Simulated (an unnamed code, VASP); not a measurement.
## Ru: VASP beside the unnamed code

Contents of INCAR:

```
ALGO = Fast ; EDIFF = 1E-6
EDIFFG = -0.01 ; ENCUT = 600
GGA = PS ; IBRION = 2
ISIF = 3 ; ISMEAR = 0
LASPH = T ; LCHARG = F
LREAL = F ; LWAVE = F
NELM = 60 ; NSW = 65
PREC = Accurate ; SIGMA = 0.1
```

KPOINTS

```
k-points
0
Gamma
  18 18 4
```

The input POSCAR:

```
Ru
1.0
    2.6895079388      0.0000000000      0.0000000000
   -1.3447539694      2.3291821987      0.0000000000
    0.0000000000      0.0000000000     12.7557934048
Ru
6
Direct
    0.0000000000      0.0000000000      0.0000000000
    0.3333333333      0.6666666667      0.1666666667
    0.6666666667      0.3333333333      0.3333333333
    0.0000000000      0.0000000000      0.5000000000
    0.6666666667      0.3333333333      0.6666666667
    0.3333333333      0.6666666667      0.8333333333
```

Input for the unnamed code:

```yaml
crystal:
  lattice:
    - [2.6895079388, 0.0, 0.0]
    - [-1.3447539694, 2.3291821987, 0.0]
    - [0.0, 0.0, 12.7557934048]
  atoms:
    - { symbol: Ru, position: [0.0, 0.0, 0.0] }
    - { symbol: Ru, position: [0.3333333333, 0.6666666667, 0.1666666667] }
    - { symbol: Ru, position: [0.6666666667, 0.3333333333, 0.3333333333] }
    - { symbol: Ru, position: [0.0, 0.0, 0.5] }
    - { symbol: Ru, position: [0.6666666667, 0.3333333333, 0.6666666667] }
    - { symbol: Ru, position: [0.3333333333, 0.6666666667, 0.8333333333] }
basis:
  ecutwfc: 420
kpoints:
  mp_grid: { grid: [18, 18, 4] }
hamiltonian:
  xc: pbesol
scf:
  occupations: { method: gaussian, width: 0.1 }
output:
  forces: true
  stress: true
  eigenvalues: true
  populations: true
  write_density: true
  write_potential: true
  elf: true
  volumetric_format: npy
relax:
  adjacent_minimum: "off"
  f_tol: 0.01
  max_steps: 45
  cell: { stress_tol: 0.05 }
```

Alike in both runs: task relaxation of cell and atoms; functional PBEsol; k mesh 18 × 18 × 4; occupations gaussian, width 0.1 eV; no spin polarisation.

```csv
,VASP,unnamed code
version,VASP 6.6.1,unnamed code
potentials or method,"VASP PAW PBE potentials, release 64 (Ru_pv)","scalar-relativistic, plane waves, PAW"
plane-wave cutoff (eV),600,420
valence electrons in the cell,84,96
```

```tsv
	VASP	unnamed code	unnamed code less VASP
gap on the k mesh at the Fermi level, each at its own relaxed structure (eV)	none	none	-
relaxed volume (Å³/atom)	13.38	13.39	+0.007
relaxed length of the cell vector where the two differ most in proportion (Å)	2.676	2.676	+0.0007
```

VASP's potentials were made for PBE, not for PBEsol. A gap of «none» marks a metal or a gap that the smearing closes. VASP's potentials hold 84 valence electrons a cell and the unnamed code's 96, so a difference there can come from the potentials and not from the codes.

How long it took:

|  | VASP | unnamed code |
| --- | --- | --- |
| wall time | not given | 210 s |
| run on | 1 core | 1 thread |
| processor | virtual AMD Turin | Intel Xeon Platinum 8488C (Sapphire Rapids) |
| launch command | `mpirun -np 1 vasp_std > vasp.out` | `dft run input.yaml --threads 1 --pin off --max-ram 2560MiB --backend cpu --events-out ev --progress --plain --runs-dir out` |

Each time is that of a single run on a host shared with other jobs, which can slow it. The unnamed code's time covers its whole relaxation, of 7 steps. The unnamed code was a development build. These times show the scale of the cost.
